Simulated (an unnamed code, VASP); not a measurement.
## One calculation of HfO2, two programs

```
Hf O
1.0
     3.10911    0.00000    0.00000
    -1.55455    2.69257    0.00000
     0.00000    0.00000   32.00000
Hf O
1 2
Cartesian
  0.0000 0.0000 16.0000
  0.0000 1.7950 17.1659
  0.0000 1.7950 14.8341
```

Alike in both runs: functional PBE; dispersion D3(BJ); k mesh 9 × 9 × 1; occupations gaussian, width 0.1 eV; no spin polarisation.

The unnamed code relaxed the structure, and its values are those at the end. VASP's run is a single point on that final structure, the one shown.

```csv
,VASP,unnamed code
version,VASP 6.6.1,unnamed code
potentials or method,"VASP PAW PBE potentials, release 64 (Hf_pv, O), cutoff 520 eV","scalar-relativistic, plane waves, PAW"
valence electrons in the cell,22,38
```

VASP gave:

* gap on the k mesh at the Fermi level (eV): 2.09
* least direct gap on the mesh (eV): 2.13
* rms of the force components (eV/Å): 0.073

Task: What did the unnamed code give for the same quantities?

Result: gap on the k mesh at the Fermi level (eV): 2.12; least direct gap on the mesh (eV): 2.17; rms of the force components (eV/Å): 0.000.

VASP's potentials hold 22 valence electrons a cell and the unnamed code's 38, so a difference there can come from the potentials and not from the codes.

Spin-orbit coupling is off throughout.

Cost of the runs:

|  | unnamed code | VASP |
| --- | --- | --- |
| wall time | 155 s | not given |
| run on | 1 thread | 1 core |
| processor | Arm Neoverse N1 | Intel Xeon Platinum 8259CL (Skylake/Cascade Lake) |
| launch command | `dft run input.yaml --threads 1 --pin off --max-ram 3072MiB --backend cpu --events-out ev --progress --plain --runs-dir out` | `mpirun -np 1 vasp_std > vasp.out` |

Each time is that of a single run on a host shared with other jobs, which can slow it. The unnamed code's time covers its whole relaxation, of 9 steps. The unnamed code was a development build.
